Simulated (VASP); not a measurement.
# Ag (Fm-3m) in VASP: single point with revPBE+D3(BJ)

Aim: the single point of Ag with revPBE+D3(BJ).

All numbers are computed with VASP 6.6.1; they aren't measurements. Logs are shortened: lines on timing, memory, paths and dates and some standing lists are left out, and cuts for length are marked.

## Step 1: The cell of the first run

It takes space group Fm-3m (No. 225, cubic). The conventional cell has a = 4.060 Å, b = 4.060 Å, c = 4.060 Å, α = 90.00°, β = 90.00°, γ = 90.00°. Within 3.8 Å of Ag (site symmetry m-3m) lie 12 Ag at 2.87 Å.

## Step 2: Single point, revPBE+D3(BJ)

INCAR reads:

```
PREC = Accurate
ENCUT = 500
EDIFF = 1E-6
ISMEAR = 0
SIGMA = 0.1
LREAL = False
LASPH = True
NELM = 120
ALGO = Normal
ISIF = 2
LWAVE = False
LCHARG = False
GGA = RE
IVDW = 12
NBANDS = 12
GGA_COMPAT = False
```

KPOINTS reads:

```
Automatic mesh
0
Gamma
  8 8 8
```

POSCAR reads:

```
Ag
1.0
    0.0000000000      2.0300000000      2.0300000000
    2.0300000000      0.0000000000      2.0300000000
    2.0300000000      2.0300000000      0.0000000000
Ag
1
Direct
    0.0000000000      0.0000000000      0.0000000000
```

Potentials or basis: VASP PAW PBE potentials, release 64 (Ag).

Started as:

```console
> cat potpaw_PBE.64/Ag/POTCAR > POTCAR
> mpirun -np 1 vasp_std > vasp.out
```

OUTCAR:

```text
PREC = Accurate
   ENCUT = 500
   EDIFF = 1E-6
   ISMEAR = 0
   LREAL = False
   LASPH = True
   NELM = 120
   ISIF = 2
   GGA = RE
   IVDW = 12
 IVDW          = 12

 ion  position               nearest neighbor table
   1  0.000  0.000  0.000-

  LATTYP: Found a face centered cubic cell.
 ALAT       =     4.0600000000

  Lattice vectors:

 A1 = (   0.0000000000,   2.0300000000,   2.0300000000)
 A2 = (   2.0300000000,   0.0000000000,   2.0300000000)
 A3 = (   2.0300000000,   2.0300000000,   0.0000000000)

Analysis of symmetry for initial positions (statically):
=====================================================================
 Subroutine PRICEL returns:
 Original cell was already a primitive cell.

 Routine SETGRP: Setting up the symmetry group for a
 face centered cubic supercell.

 Subroutine GETGRP returns: Found 48 space group operations
 (whereof 48 operations were pure point group operations)
 out of a pool of 48 trial point group operations.

The static configuration has the point symmetry O_h .

Analysis of symmetry for dynamics (positions and initial velocities):
=====================================================================
 Subroutine PRICEL returns:
 Original cell was already a primitive cell.

 Routine SETGRP: Setting up the symmetry group for a
 face centered cubic supercell.

 Subroutine GETGRP returns: Found 48 space group operations
 (whereof 48 operations were pure point group operations)
 out of a pool of 48 trial point group operations.

The dynamic configuration has the point symmetry O_h .

 Subroutine INISYM returns: Found 48 space group operations
 (whereof 48 operations are pure point group operations),
 and found     1 'primitive' translations

----------------------------------------------------------------------------------------

                                     Primitive cell

  volume of cell :      16.7309

  direct lattice vectors                    reciprocal lattice vectors
     0.000000000  2.030000000  2.030000000    -0.246305419  0.246305419  0.246305419
     2.030000000  0.000000000  2.030000000     0.246305419 -0.246305419  0.246305419
     2.030000000  2.030000000  0.000000000     0.246305419  0.246305419 -0.246305419

  length of vectors
     2.870853532  2.870853532  2.870853532     0.426613499  0.426613499  0.426613499

  position of ions in fractional coordinates (direct lattice)
     0.000000000  0.000000000  0.000000000

  ion indices of the primitive-cell ions
   primitive index   ion index
                 1           1

----------------------------------------------------------------------------------------

 KPOINTS: Automatic mesh

Automatic generation of k-mesh.
 Grid dimensions read from file:
 generate k-points for:    8    8    8

 Generating k-lattice:

  Cartesian coordinates                     Fractional coordinates (reciprocal lattice)
    -0.030788177  0.030788177  0.030788177     0.125000000  0.000000000  0.000000000
     0.030788177 -0.030788177  0.030788177     0.000000000  0.125000000  0.000000000
     0.030788177  0.030788177 -0.030788177     0.000000000  0.000000000  0.125000000

  Length of vectors
     0.053326687  0.053326687  0.053326687

  Shift w.r.t. Gamma in fractional coordinates (k-lattice)
     0.000000000  0.000000000  0.000000000

 Subroutine IBZKPT returns following result:
 ===========================================

 Found     29 irreducible k-points:

 Following reciprocal coordinates:
            Coordinates               Weight
  0.000000  0.000000  0.000000      1.000000
  0.125000  0.000000  0.000000      8.000000
  0.250000  0.000000  0.000000      8.000000
  0.375000  0.000000  0.000000      8.000000
  0.500000  0.000000  0.000000      4.000000
  0.125000  0.125000  0.000000      6.000000
[... 16 lines left out ...]
  0.500000  0.250000  0.125000     48.000000
 -0.375000  0.250000  0.125000     24.000000
 [... further k-points ...]
   k-points           NKPTS =     29   k-points in BZ     NKDIM =     29   number of bands    NBANDS=     12
   number of dos      NEDOS =    301   number of ions     NIONS =      1
   total plane-waves  NPLWV =  13824
   dimension x,y,z NGX =    24 NGY =   24 NGZ =   24
   dimension x,y,z NGXF=    48 NGYF=   48 NGZF=   48
   ions per type =               1
   NGX,Y,Z   is equivalent  to a cutoff of  13.90, 13.90, 13.90 a.u.
   NGXF,Y,Z  is equivalent  to a cutoff of  27.80, 27.80, 27.80 a.u.
 SYSTEM =  unknown system
   PREC   = accura    normal or accurate (medium, high low for compatibility)
   ISTART =      0    job   : 0-new  1-cont  2-samecut
   ICHARG =      2    charge: 1-file 2-atom 10-const
   ISPIN  =      1    spin polarized calculation?
   LNONCOLLINEAR =      F non collinear calculations
   LSORBIT =      F    spin-orbit coupling
   LASPH  =      T    aspherical Exc in radial PAW
   ENCUT  =  500.0 eV  36.75 Ry    6.06 a.u.   5.23  5.23  5.23*2*pi/ulx,y,z
   NELM   =    120;   NELMIN=  2; NELMDL= -5     # of ELM steps
   EDIFF  = 0.1E-05   stopping-criterion for ELM
   LREAL  =      F    real-space projection
   EDIFFG = 0.1E-04   stopping-criterion for IOM
   NSW    =      0    number of steps for IOM
   IBRION =     -1    ionic relax: 0-MD 1-quasi-New 2-CG
   NFREE  =      0    steps in history (QN), initial steepest desc. (CG)
   ISIF   =      2    stress and relaxation
   ISYM   =      2    0-nonsym 1-usesym 2-fastsym
   POTIM  = 0.5000    time-step for ionic-motion
   TEBEG  =    0.0;   TEEND  =   0.0 temperature during run
   PSTRESS=    0.0 pullay stress
   NELECT =      11.0000    total number of electrons
   NUPDOWN=      -1.0000    fix difference up-down
   EMIN   =  10.00;   EMAX   =-10.00  energy-range for DOS
   EFERMI =   0.00;   METHOD = LEGACY
   ISMEAR =     0;   SIGMA  =   0.10  broadening in eV -4-tet -1-fermi 0-gaus
   EFERMI_NEDOS =   21; number of points for ismear=-14 and -15
   IALGO  =     38    algorithm
   IMIX   =      4    mixing-type and parameters
     AMIX     =   0.40;   BMIX     =  1.00
     AMIX_MAG =   1.60;   BMIX_MAG =  1.00
  volume/ion in A,a.u.               =      16.73       112.91
  Fermi-wavevector in a.u.,A,eV,Ry     =   1.423529  2.690080 27.571324  2.026435
  Thomas-Fermi vector in A             =   2.544117
   LORBIT       =      0    0 simple, 1 ext, 2 COOP (PROOUT), +10 PAW based schemes
   GGA     = RE    functional components
   LHFCALC =     F    Hartree Fock is set to
   AEXX    =    0.0000 exact exchange contribution
   IVDW    =    12    specifies the selected vdW correction
   LEPSILON=     F    determine dielectric tensor
   LRPA    =     F    only Hartree local field effects (RPA)
 non-spin polarized calculation
 Gauss-broadening in eV      SIGMA  =   0.10
  energy-cutoff  :      500.00
  volume of cell :       16.73
 maximum number of plane-waves:       444
 NGX is ok and might be reduce to    24

 number of electron      11.0000000 magnetization

 Free energy of the ion-electron system (eV)
  ---------------------------------------------------
  ext. energy  EPLUGINS =         0.00000000
  ---------------------------------------------------
  free energy    TOTEN  =        -2.21916840 eV

  energy without entropy =       -2.21613441  energy(sigma->0) =       -2.21765140

 E-fermi :   8.6228     XC(G=0): -12.2280

 val. band max:        8.5482418852   @ k =   0.5000   0.2500   0.1250
 cond. band min:       9.0440587322   @ k =   0.5000   0.3750   0.1250
 fundamental gap:      0.4958168471
 Fermi energy:         8.6228079335

 k-point     1 :       0.0000    0.0000    0.0000
  band No.  band energies     occupation
      1       0.9128      2.00000
      2       3.9149      2.00000
      3       3.9149      2.00000
      4       3.9149      2.00000
      5       4.9803      2.00000
      6       4.9803      2.00000
      7      24.8515      0.00000
      8      28.5692      0.00000
      9      28.5692      0.00000
     10      28.5692      0.00000
     11      33.3691      0.00000
     12      34.6854      0.00000

 k-point     2 :       0.1250    0.0000    0.0000
  band No.  band energies     occupation
      1       1.3907      2.00000
      2       3.8235      2.00000
      3       4.0362      2.00000
      4       4.0362      2.00000
      5       4.9445      2.00000
      6       4.9445      2.00000
      7      24.4615      0.00000
      8      26.0451      0.00000
      9      28.7696      0.00000
     10      28.7696      0.00000
     11      32.4998      0.00000
     12      33.9625      0.00000

 k-point     3 :       0.2500    0.0000    0.0000
  band No.  band energies     occupation
      1       2.3022      2.00000
      2       4.1202      2.00000
      3       4.1202      2.00000
      4       4.1624      2.00000
      5       5.1074      2.00000
      6       5.1074      2.00000
      7      20.1005      0.00000
      8      25.4664      0.00000
      9      28.7251      0.00000
     10      28.7251      0.00000
     11      31.9095      0.00000
     12      32.3199      0.00000
[... 286 lines left out ...]
 k-point    23 :       0.5000    0.2500    0.1250
  band No.  band energies     occupation
      1       3.0150      2.00000
      2       3.5941      2.00000
      3       3.9484      2.00000
      4       4.7146      2.00000
      5       5.5022      2.00000
      6       8.5482      1.70836
      7      16.2977      0.00000
      8      20.7452      0.00000
      9      23.0664      0.00000
     10      28.0873      0.00000
     11      31.5930      0.00000
     12      35.1522      0.00000

 k-point    24 :      -0.3750    0.2500    0.1250
  band No.  band energies     occupation
      1       2.9577      2.00000
      2       3.4454      2.00000
      3       4.3558      2.00000
      4       4.5319      2.00000
      5       5.7221      2.00000
      6      11.1165      0.00000
      7      12.8687      0.00000
      8      21.4192      0.00000
      9      21.5106      0.00000
     10      27.4636      0.00000
     11      32.2955      0.00000
     12      36.3432      0.00000

 [... further k-points ...]

------------------------ aborting loop because EDIFF is reached ----------------------------------------

 Edisp (eV)   -1.14860

 E8    (eV) :    -0.8053

  FORCE on cell =-STRESS in cart. coord.  units (eV):
  Direction    XX          YY          ZZ          XY          YZ          ZX
  --------------------------------------------------------------------------------------
  -------------------------------------------------------------------------------------
  Total      -0.08790    -0.08790    -0.08790     0.00000     0.00000    -0.00000
  in kB      -8.41699    -8.41699    -8.41699     0.00000     0.00000    -0.00000
  external pressure =       -8.42 kB  Pullay stress =        0.00 kB

 VOLUME and BASIS-vectors are now :
 -----------------------------------------------------------------------------
  energy-cutoff  :      500.00
  volume of cell :       16.73
      direct lattice vectors                 reciprocal lattice vectors
     0.000000000  2.030000000  2.030000000    -0.246305419  0.246305419  0.246305419
     2.030000000  0.000000000  2.030000000     0.246305419 -0.246305419  0.246305419
     2.030000000  2.030000000  0.000000000     0.246305419  0.246305419 -0.246305419

 POSITION                                       TOTAL-FORCE (eV/Angst)
 -----------------------------------------------------------------------------------
      0.00000      0.00000      0.00000         0.000000      0.000000      0.000000
 -----------------------------------------------------------------------------------
    total drift:                               -0.000000      0.000000      0.000000

  FREE ENERGIE OF THE ION-ELECTRON SYSTEM (eV)
  ---------------------------------------------------
  free  energy   TOTEN  =        -3.3677683986 eV

  energy  without entropy=       -3.3647344011  energy(sigma->0) =       -3.36625140
```

It took 8.6 s on 1 thread of Intel Xeon 8481C, shared host; peak memory 0.15 GiB.

What came out:

```yaml
Free_energy: -3.3678 eV
Pressure: -0.8 GPa
Band_gap_on_the_k_mesh: zero (an odd number of electrons rules out a gap without spin polarisation)
Dispersion_energy_per_atom: -1.149 eV
```

Levels at points of the mesh, in eV from the Fermi level:
| k point | band 3 | band 4 | band 5 | band 6 | band 7 | band 8 | band 9 | band 10 |
| --- | --- | --- | --- | --- | --- | --- | --- | --- |
| (0.00, 0.00, 0.00) | -4.71 | -4.71 | -3.64 | -3.64 | 16.23 | 19.95 | 19.95 | 19.95 |
| (0.50, 0.00, 0.00) | -4.73 | -2.82 | -2.82 | -0.26 | 3.91 | 15.46 | 18.29 | 18.29 |
| (0.50, 0.50, 0.00) | -2.86 | -2.61 | -2.61 | 1.79 | 7.09 | 10.97 | 10.97 | 17.57 |

Caveat: the dispersion term is far too large for a dense solid, which distorts pressure and volume; the PAW data sets were made with another functional, which shifts forces and pressure a little.

The gap in the log of VASP goes by the Fermi energy; the results here count the filled bands.